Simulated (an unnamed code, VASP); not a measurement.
# One calculation of Au, two programs

```
CELL_PARAMETERS angstrom
2.88054 0.00000 0.00000
-1.44027 2.49462 0.00000
0.00000 0.00000 4.84725
ATOMIC_POSITIONS crystal
Au 0.33333 0.66667 0.75000
Au 0.66667 0.33333 0.25000
```

Change from the starting cell: volume scaled by 0.98, ions relaxed.

Alike in both runs: functional PBE; k mesh 18 × 18 × 10; occupations fermi-dirac, width 0.05 eV; no spin polarisation.

The unnamed code relaxed the structure, and its values are those at the end. VASP's run is a single point on that final structure, the one shown.

```csv
,VASP,unnamed code
version,VASP 6.6.1,unnamed code
potentials or method,"VASP PAW PBE potentials, release 64 (Au)","plane-wave PAW, scalar-relativistic"
plane-wave cutoff (eV),520,420
valence electrons in the cell,22,38
```

VASP gave:

```
pressure (GPa) : 4.9
```

Problem. Estimate the unnamed code's values.

Solution. Pressure (GPa): 5.1.

VASP's potentials hold 22 valence electrons a cell and the unnamed code's 38, so a difference there can come from the potentials and not from the codes. The unnamed code's warnings: stress scf threshold loose.

Neither program's run includes spin-orbit coupling.

How long it took:

|  | unnamed code | VASP |
| --- | --- | --- |
| wall time | 12 s | not given |
| run on | 1 thread | 1 core |
| processor | Arm Neoverse V1 | Intel Xeon 6975P-C (Granite Rapids) |
| launch command | `dft run input.yaml --threads 1 --pin off --max-ram 3072MiB --backend cpu --events-out ev --progress --plain --runs-dir out` | `mpirun -np 1 vasp_std > vasp.out` |

Each run was timed once on a host shared with other jobs, which can slow it. The unnamed code's time covers its whole relaxation. The unnamed code was a development build.
